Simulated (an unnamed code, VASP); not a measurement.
**One calculation of LuAuC6, two programs**

File INCAR:

```
SYSTEM = LuAuC6
ALGO = Normal
EDIFF = 1E-6
EDIFFG = -0.04
ENCUT = 600
GGA = PE
IBRION = 2
ISIF = 3
ISMEAR = 0
LASPH = .TRUE.
LCHARG = .FALSE.
LREAL = .FALSE.
LWAVE = .FALSE.
NELM = 60
NSW = 90
PREC = Accurate
SIGMA = 0.1
```

Contents of KPOINTS:

```
k-points
0
G
  4 4 2
  0 0 0
```

File POSCAR:

```
LuAuC6
1.0
    4.0862138800      0.0000000000      0.0000000000
    0.0000000000      4.0862138800      0.0000000000
    0.0000000000      0.0000000000      7.9419356200
Lu C Au
1 6 1
Direct
    0.0000000000      0.0000000000      0.5000000000
    0.5000000000      0.5000000000      0.3519619100
    0.5000000000      0.5000000000      0.6480380900
    0.0000000000      0.5000000000      0.1676982600
    0.0000000000      0.5000000000      0.8323017400
    0.5000000000      0.0000000000      0.1676982600
    0.5000000000      0.0000000000      0.8323017400
    0.0000000000      0.0000000000      0.0000000000
```

Input for the unnamed code:

```yaml
crystal:
  lattice:
    - [4.08621388, 0.0, 0.0]
    - [0.0, 4.08621388, 0.0]
    - [0.0, 0.0, 7.94193562]
  atoms:
    - { symbol: Lu, position: [0.0, 0.0, 0.5] }
    - { symbol: C, position: [0.5, 0.5, 0.35196191] }
    - { symbol: C, position: [0.5, 0.5, 0.64803809] }
    - { symbol: C, position: [0.0, 0.5, 0.16769826] }
    - { symbol: C, position: [0.0, 0.5, 0.83230174] }
    - { symbol: C, position: [0.5, 0.0, 0.16769826] }
    - { symbol: C, position: [0.5, 0.0, 0.83230174] }
    - { symbol: Au, position: [0.0, 0.0, 0.0] }
basis:
  ecutwfc: 420
kpoints:
  mp_grid: { grid: [4, 4, 2] }
hamiltonian:
  xc: pbe
scf:
  occupations: { method: gaussian, width: 0.1 }
  lower_state_search: "off"
output:
  forces: true
  stress: true
  eigenvalues: true
relax:
  adjacent_minimum: "off"
  f_tol: 0.04
  max_steps: 70
  cell: { stress_tol: 0.4 }
```

Change from the starting cell: species swapped into the CeAl6Pd type (P4/mmm, No. 123).

Alike in both runs: task relaxation of cell and atoms; functional PBE; k mesh 4 × 4 × 2; occupations gaussian, width 0.1 eV; no spin polarisation.

|  | VASP | unnamed code |
| --- | --- | --- |
| version | VASP 6.6.1 | unnamed code |
| potentials or method | VASP PAW PBE potentials, release 64 (Lu, C, Au), cutoff 600 eV | scalar-relativistic, plane waves, PAW |
| valence electrons in the cell | 60 | 68 |

The unnamed code gave:

* gap on the k mesh at the Fermi level, each at its own relaxed structure (eV): none
* relaxed volume (Å³/atom): 9.75
* relaxed cell length with the largest relative difference (Å): 6.606

Problem. Which values does VASP return?

Solution. gap on the k mesh at the Fermi level, each at its own relaxed structure (eV): none; relaxed volume (Å³/atom): 9.86; relaxed cell length with the largest relative difference (Å): 5.988.

A gap of «none» marks a metal or a gap that the smearing closes. One of these differences is far larger than is usual between the two programs; its cause wasn't traced. VASP's potentials hold 60 valence electrons a cell and the unnamed code's 68, so a difference there can come from the potentials and not from the codes.

The k mesh is coarse, so the values compare programs but aren't converged. Neither program's run includes spin-orbit coupling. Noted on VASP's run: the volume moved by over 15 %.

How long it took:

- unnamed code: 76 s of wall time on 1 thread of an Arm Neoverse V2, started by `dft run input.yaml --threads 1 --pin off --max-ram 2048MiB --backend cpu --events-out ev --progress --plain --runs-dir out`.

Each run was timed once on a host shared with other jobs, which can slow it. The unnamed code's time covers its whole relaxation, of 14 steps. The unnamed code was a development build. These times show the scale of the cost.
